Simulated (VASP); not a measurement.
A run of VASP 6.6.1:

The input INCAR:

```
SYSTEM = Al
  PREC = Accurate
  ENCUT = 520
  EDIFF = 1E-6
  ISMEAR = -1
  SIGMA = 0.1
  LREAL = .FALSE.
  LASPH = .TRUE.
  NELM = 80
  ALGO = Normal
  ISIF = 2
  LWAVE = .FALSE.
  LCHARG = .FALSE.
  LDIPOL = .TRUE.
  IDIPOL = 3
  DIPOL = 0.5 0.5 0.500
  GGA = PS
  NBANDS = 16
```

File KPOINTS:

```
regular mesh
0
G
  15 15 1
  0 0 0
```

POSCAR

```
Al
1.0
    2.8395982910      0.0000000000      0.0000000000
   -1.4197991455      2.4591642566      0.0000000000
    0.0000000000      0.0000000000     25.2741000000
Al
5
Direct
    0.8333333330      0.1666666670      0.3165297840
    0.1666666670      0.8333333330      0.4082648917
    0.5000000000      0.5000000000      0.5000000000
    0.8333333330      0.1666666670      0.5917351083
    0.1666666670      0.8333333330      0.6834702160
```

Potentials or basis: VASP PAW PBE potentials, release 64 (Al).

Command:

```bash
$ cat potpaw_PBE.64/Al/POTCAR > POTCAR
$ mpirun -np 1 vasp_std > vasp.out
```

Hardware: 1 thread of AMD EPYC 7R43 64-Core Processor (Zen 3) (shared host).

Estimate the wall time of this run.

Wall time 2.6 min on 1 thread of AMD EPYC 7R43 64-Core Processor (Zen 3), on a shared host, peak memory 0.28 GiB. Counts: scf iterations 22, k points 27.
